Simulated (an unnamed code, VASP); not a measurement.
**Ge in VASP and in the unnamed code**

Contents of INCAR:

```
SYSTEM = Ge
ALGO = Normal
DIPOL = 0.5 0.5 0.377
EDIFF = 1E-6
ENCUT = 520
GGA = PE
IDIPOL = 3
ISIF = 2
ISMEAR = 0
IVDW = 12
LASPH = .TRUE.
LCHARG = .FALSE.
LDIPOL = .TRUE.
LREAL = .FALSE.
LWAVE = .FALSE.
NBANDS = 36
NELM = 60
PREC = Accurate
SIGMA = 0.1
```

Contents of KPOINTS:

```
k-points
0
G
  9 9 1
  0 0 0
```

POSCAR

```
Ge
1.0
    4.0226895311      0.0000000000      0.0000000000
   -2.0113447656      3.4837513255      0.0000000000
    0.0000000000      0.0000000000     18.8685220517
Ge
4
Direct
    0.3333333333      0.6666666667      0.2747571332
    0.6666666667      0.3333333333      0.2384924472
    0.0000000000      1.6666666667      0.5150653573
    0.3333333333      1.3333333333      0.4788006714
```

Input for the unnamed code:

```yaml
crystal:
  lattice:
    - [4.0226895311, 0.0, 0.0]
    - [-2.0113447656, 3.4837513255, 0.0]
    - [0.0, 0.0, 18.8685220517]
  atoms:
    - { symbol: Ge, position: [0.3333333333, 0.6666666667, 0.2747571332] }
    - { symbol: Ge, position: [0.6666666667, 0.3333333333, 0.2384924472] }
    - { symbol: Ge, position: [0.0, 1.6666666667, 0.5150653573] }
    - { symbol: Ge, position: [0.3333333333, 1.3333333333, 0.4788006714] }
basis:
  ecutwfc: 420
kpoints:
  mp_grid: { grid: [9, 9, 1] }
hamiltonian:
  xc: pbe
  pseudopotentials: { kind: paw, paw: { folder: soft_1 } }
  dispersion: d3bj
scf:
  occupations: { method: gaussian, width: 0.1 }
output:
  forces: true
  eigenvalues: true
  write_density: true
  write_potential: true
  elf: true
  volumetric_format: npy
efield:
  axis: 3
  dipole_correction: true
  ramp_width: 0.04
```

Alike in both runs: task single point; functional PBE; dispersion D3(BJ); k mesh 9 × 9 × 1; occupations gaussian, width 0.1 eV; no spin polarisation.

|  | VASP | unnamed code |
| --- | --- | --- |
| version | VASP 6.6.1 | unnamed code |
| potentials or method | VASP PAW PBE potentials, release 64 (Ge_d) | scalar-relativistic, plane waves, PAW |
| plane-wave cutoff (eV) | 520 | 420 |
| valence electrons in the cell | 56 | 56 |

```tsv
	VASP	unnamed code	unnamed code less VASP
gap on the k mesh at the Fermi level (eV)	0.32	0.32	0.000
least direct gap on the mesh (eV)	0.32	0.32	0.000
rms of the force components (eV/Å)	0.074	0.074	+0.0003
```

Atom by atom the forces differ by 0.001 eV/Å (rms over components).

Cost of the runs:

- unnamed code: 40 s of wall time on 1 thread of an Arm Neoverse V1, started by `dft run input.yaml --threads 1 --pin off --max-ram 3072MiB --backend cpu --events-out ev --progress --plain --runs-dir out`.

Each time is that of a single run on a host shared with other jobs, which can slow it. A run may also have computed things that aren't shown. The unnamed code was a development build.
